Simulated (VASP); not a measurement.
A run of VASP 6.6.1 is set up as follows.

Contents of INCAR:

```
SYSTEM = TlO4
PREC = Accurate ; ENCUT = 520
EDIFF = 1E-6 ; ISMEAR = -1
SIGMA = 0.1 ; LREAL = .FALSE.
LASPH = .TRUE. ; NELM = 120
ALGO = Normal ; ISIF = 2
LWAVE = .FALSE. ; LCHARG = .FALSE.
GGA = PE ; NBANDS = 26
GGA_COMPAT = .FALSE.
```

The input KPOINTS:

```
regular mesh
0
G
  4 3 4
  0 0 0
```

File POSCAR:

```
TlO4
1.0
   -0.0021670000      3.7470720000      3.7308560000
    3.7514870000     -0.0184130000      3.7471020000
    3.7283110000      3.7401420000      0.0047630000
Tl O
1 4
Direct
    0.4824581220      0.5170269787      0.4808723032
    0.1169494709      0.1126437788      0.1219055379
    0.6289855806      0.1395968045      0.1574443265
    0.1336280406      0.1341489614      0.5979805567
    0.1481457256      0.5712978128      0.1730954617
```

Potentials or basis: VASP PAW PBE potentials, release 64 (Tl_d, O).

The run is started by

```console
$ cat potpaw_PBE.64/Tl_d/POTCAR potpaw_PBE.64/O/POTCAR > POTCAR
$ mpirun -np 1 vasp_std > vasp.out
```

**Question.** What does it give for the band gap on the k mesh?

**Answer.** Zero (an odd number of electrons rules out a gap without spin polarisation).

**Question.** Estimate the pressure.

**Answer.** -12.0 GPa.

**Question.** Predict the largest force.

**Answer.** 1.446 eV/Å.

Forces in eV/Å, atoms in the order of the input:
```
Tl  -0.106 -0.231 -0.064
O   -0.080 -0.572 -0.606
O    0.718  0.345  0.381
O   -0.300 -0.751  1.049
O   -0.232  1.208 -0.760
```

Caveat: the k points lie up to 0.48 Å⁻¹ apart, too coarse for converged energies and pressures of a metal; spin-orbit coupling is left out, which moves the levels of the heavy elements; an odd number of electrons without spin polarisation forces a metal; a magnetic or distorted state may lie lower.

The PBE single point behind this (5 atoms in its input) needed 99 s (wall time) on one MPI rank of Intel Xeon 8481C. The host was shared with other jobs, which can slow a run.
